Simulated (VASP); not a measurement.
Here is a VASP 6.6.1 calculation.

The input INCAR:

```
SYSTEM = K
PREC = Accurate
ENCUT = 500
EDIFF = 1E-6
ISMEAR = 0
SIGMA = 0.05
LREAL = .FALSE.
LASPH = .TRUE.
NELM = 120
ALGO = Normal
ISIF = 2
LWAVE = .FALSE.
LCHARG = .FALSE.
NBANDS = 10
GGA_COMPAT = .FALSE.
```

The input KPOINTS:

```
regular mesh
0
G
  12 12 12
  0 0 0
```

POSCAR

```
K
1.0
   -2.6126969775      2.6126969775      2.6126969775
    2.6126969775     -2.6126969775      2.6126969775
    2.6126969775      2.6126969775     -2.6126969775
K
1
Direct
    0.0000000000      0.0000000000      0.0000000000
```

Potentials or basis: VASP PAW LDA potentials, release 64 (K_sv).

Launch:

```bash
$ cat potpaw_LDA.64/K_sv/POTCAR > POTCAR
$ mpirun -np 1 vasp_std > vasp.out
```

Problem. Predict the band gap on the k mesh.

Solution. Zero (an odd number of electrons rules out a gap without spin polarisation).

Problem. What does it give for the pressure?

Solution. -0.4 GPa.

Run time: the LDA single point behind this took 32 s on one MPI rank of Intel Xeon (Emerald Rapids). The host was shared with other jobs.
